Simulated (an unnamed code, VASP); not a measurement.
## Be: VASP beside the unnamed code

```
Be
1.0
     2.06156    0.00000    0.00000
     0.00000    2.06156    0.00000
     0.00000    0.00000    2.06156
Be
1
Direct
  0.00000 0.00000 0.00000
```

Alike in both runs: task relaxation of cell and atoms; functional BLYP; k mesh 15 × 15 × 15; occupations fermi-dirac, width 0.1 eV; no spin polarisation.

```csv
,VASP,unnamed code
version,VASP 6.6.1,unnamed code
potentials or method,"VASP PAW PBE potentials, release 64 (Be), cutoff 600 eV","plane waves (420 eV) with PAW, scalar-relativistic"
valence electrons in the cell,2,2
```

|  | VASP | unnamed code | unnamed code less VASP |
| --- | --- | --- | --- |
| relaxed volume (Å³/atom) | 10.53 | 10.51 | -0.015 |
| relaxed cell length with the largest relative difference (Å) | 2.192 | 2.191 | -0.0011 |

VASP's potentials were made for PBE, not for BLYP.

Noted on VASP's run: the volume moved by over 15 %.
